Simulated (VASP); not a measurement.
Ni3Ge:

```
Ni Ge
1.0
     3.57675    0.00000    0.00000
     0.00000    3.57675    0.00000
     0.00000    0.00000    3.57675
Ni Ge
3 1
Direct
  0.50000 0.00000 0.50000
  0.00000 0.50000 0.50000
  0.50000 0.50000 0.00000
  0.00000 0.00000 0.00000
```

- Program: VASP 6.6.1
- Task: relaxation of cell and atoms
- Functional: r2SCAN
- Potentials or basis: VASP PAW PBE potentials, release 64 (Ni, Ge_d)
- Cutoff: 600 eV
- k mesh: 14 × 14 × 14
- Occupations: gaussian, width 0.1 eV
- Spin: no spin polarisation

At the start: pressure -7.2 GPa; volume 11.44 Å³/atom.

Question: Where does the relaxation end?

Answer: Over 3 steps the energy falls by 9.5 meV/atom and the volume is 11.03 Å³/atom (-3.6 %); space group Pm-3m (No. 221, to 0.1 Å) before and after.

Step by step:
```
step  energy change (eV)  largest force (eV/Å)  pressure (GPa)  volume (Å³)
   1              0.0000                0.0000           -7.19        45.76
   2              0.0077                0.0000            9.11        42.44
   3             -0.0380                0.0000            0.00        44.13
```

Final structure:
```yaml
crystal:
  lattice:
    - [3.53377, 0.00000, 0.00000]
    - [0.00000, 3.53377, 0.00000]
    - [0.00000, 0.00000, 3.53377]
  atoms:
    - { symbol: Ni, position: [0.50000, 0.00000, 0.50000] }
    - { symbol: Ni, position: [0.00000, 0.50000, 0.50000] }
    - { symbol: Ni, position: [0.50000, 0.50000, 0.00000] }
    - { symbol: Ge, position: [0.00000, 0.00000, 0.00000] }
```

Caveat: the PAW data sets were made with another functional, which shifts forces and pressure a little.

The r2SCAN cell relaxation behind this (4 atoms in its input) took 17 min (wall time) on one MPI rank of virtual AMD Turin. Launch command: `mpirun -np 1 vasp_std > vasp.out`. The host was shared, so the time is rough.
